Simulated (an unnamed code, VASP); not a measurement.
# BaTiO3: VASP beside the unnamed code

```
Ba Ti O
1.0
     3.97239    0.00000    0.00000
     0.00000    2.89056    2.91590
     0.00000   -2.89056    2.91590
Ba Ti O
1 1 3
Direct
  0.00000 0.01160 0.01160
  0.50000 0.52781 0.52781
  0.00000 0.48729 0.48729
  0.50000 0.49316 0.97637
  0.50000 0.97637 0.49316
```

Alike in both runs: functional PBE; k mesh 8 × 8 × 8; occupations gaussian, width 0.02 eV; no spin polarisation.

The unnamed code relaxed the structure, and its values are those at the end. VASP's run is a single point on that final structure, the one shown.

```csv
,VASP,unnamed code
version,VASP 6.6.1,unnamed code
potentials or method,"VASP PAW PBE potentials, release 64 (Ba_sv, Ti_sv, O)","scalar-relativistic, plane waves, PAW"
plane-wave cutoff (eV),520,420
valence electrons in the cell,40,40
```

The unnamed code gave:

```
gap on the k mesh at the Fermi level (eV) : 2.39
least direct gap on the mesh (eV)         : 2.90
pressure (GPa)                            : 0.0
rms of the force components (eV/Å)        : 0.001
```

Problem. Estimate VASP's values.

Solution. gap on the k mesh at the Fermi level (eV): 2.35; least direct gap on the mesh (eV): 2.89; pressure (GPa): 1.6; rms of the force components (eV/Å): 0.037.

The functional is the same, so the differences come from potentials, cutoffs and numerics.

Spin-orbit coupling is off throughout.

Run times:

|  | VASP | unnamed code |
| --- | --- | --- |
| wall time | not given | 129 s |
| run on | 1 core | 2 threads |
| processor | AMD EPYC 9R45 (Zen 5) | Arm Neoverse V2 |
| launch command | `mpirun -np 1 vasp_std > vasp.out` | `dft run input.yaml --threads 2 --pin off --max-ram 5120MiB --backend cpu --events-out ev --progress --plain --runs-dir out` |

Each time is that of a single run on a host shared with other jobs, which can slow it. The unnamed code's time covers its whole relaxation, of 15 steps. The unnamed code was a development build. These times show the scale of the cost.
